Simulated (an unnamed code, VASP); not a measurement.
Two plane-wave programs on As2CO3

File INCAR:

```
PREC = Accurate ; ENCUT = 520
EDIFF = 1E-6 ; ISMEAR = 0
SIGMA = 0.1 ; LREAL = F
LASPH = T ; NELM = 60
ALGO = Normal ; ISIF = 2
LWAVE = F ; LCHARG = F
GGA = PE ; NBANDS = 25
```

The input KPOINTS:

```
regular mesh
0
Gamma
  6 6 6
```

Contents of POSCAR:

```
As2CO3
1.0
    5.2194795700      0.0000000000      0.0000000000
   -2.6097397800      4.5202019000      0.0000000000
    0.0000000000      0.0000000000      3.6599157200
As C O
2 1 3
Direct
    0.3333333300      0.6666666700      0.0000000000
    0.6666666700      0.3333333300      0.0000000000
    0.0000000000      0.0000000000      0.0000000000
    0.5000000000      0.0000000000      0.5000000000
    0.0000000000      0.5000000000      0.5000000000
    0.5000000000      0.5000000000      0.5000000000
```

Input for the unnamed code:

```yaml
crystal:
  lattice:
    - [5.21947957, 0.0, 0.0]
    - [-2.60973978, 4.5202019, 0.0]
    - [0.0, 0.0, 3.65991572]
  atoms:
    - { symbol: As, position: [0.33333333, 0.66666667, 0.0] }
    - { symbol: As, position: [0.66666667, 0.33333333, 0.0] }
    - { symbol: C, position: [0.0, 0.0, 0.0] }
    - { symbol: O, position: [0.5, 0.0, 0.5] }
    - { symbol: O, position: [0.0, 0.5, 0.5] }
    - { symbol: O, position: [0.5, 0.5, 0.5] }
basis:
  ecutwfc: 420
kpoints:
  mp_grid: { grid: [6, 6, 6] }
hamiltonian:
  xc: pbe
scf:
  occupations: { method: gaussian, width: 0.1 }
  lower_state_search: "off"
output:
  forces: true
  stress: true
  eigenvalues: true
```

Change from the starting cell: species swapped into the LaAl2Pt3 type (P6/mmm, No. 191).

Alike in both runs: task single point; functional PBE; k mesh 6 × 6 × 6; occupations gaussian, width 0.1 eV; no spin polarisation.

|  | VASP | unnamed code |
| --- | --- | --- |
| version | VASP 6.6.1 | unnamed code |
| potentials or method | VASP PAW PBE potentials, release 64 (As, C, O) | scalar-relativistic, plane waves, PAW |
| plane-wave cutoff (eV) | 520 | 420 |
| valence electrons in the cell | 32 | 52 |

The unnamed code gave:

| Item | Value |
| --- | --- |
| gap on the k mesh at the Fermi level (eV) | none |
| pressure (GPa) | -15.4 |
| traceless stress, the component that is largest in VASP (GPa) | -21.93 |

Question: What did VASP give for the same quantities?

Answer: gap on the k mesh at the Fermi level (eV): none; pressure (GPa): -15.5; traceless stress, the component that is largest in VASP (GPa): -21.87.

A gap of «none» marks a metal or a gap that the smearing closes. VASP's potentials hold 32 valence electrons a cell and the unnamed code's 52, so a difference there can come from the potentials and not from the codes.

Cost of the runs:

- unnamed code: 8.4 s of wall time on 1 thread of an Arm Neoverse N1, started by `dft run input.yaml --threads 1 --pin off --max-ram 2560MiB --backend cpu --events-out ev --progress --plain --runs-dir out`.

Each run was timed once on a shared host, so it is rough. A time includes anything else that the run computed. The unnamed code was a development build.
